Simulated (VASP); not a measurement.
Runs of VASP 6.6.1 on K. The structure is that of space group P4/mmm (No. 123), or close to it. The cells are those of the table. 

| cell | gap on the mesh (eV) | pressure (GPa) |
| --- | --- | --- |
| a = 4.537, b = 4.537, c = 3.683 Å, 1 atom | none | 0.3 |
| a = 3.683, b = 3.683, c = 5.589 Å, 1 atom | none | (a) |
| a = 3.948, b = 3.948, c = 4.864 Å, 1 atom | none | 0.3 |
| a = 4.382, b = 4.382, c = 3.948 Å, 1 atom | none | 0.2 |
| a = 3.813, b = 3.813, c = 5.214 Å, 1 atom | none | 0.6 |

Alike in all rows: task single point; level r2SCAN; potentials or basis VASP PAW PBE potentials, release 64 (K_sv); no spin polarisation; k mesh 12 × 12 × 12; cutoff (eV) 520; smearing gaussian 0.15 eV.

Estimate the missing entries.

(a) 1.1.

Caveats: the PAW data sets were made with another functional, which shifts forces and pressure a little.

A gap of «none» marks levels without a gap at the run's occupations.

Time and hardware: 5 timed runs behind this (r2SCAN single point) took 5 to 7.1 min of wall time each (median 6.3 min), on one MPI rank of Intel Xeon Platinum 8488C (Sapphire Rapids). Launch command: `mpirun -np 1 vasp_std > vasp.out`. The hosts were shared, so the times are rough.
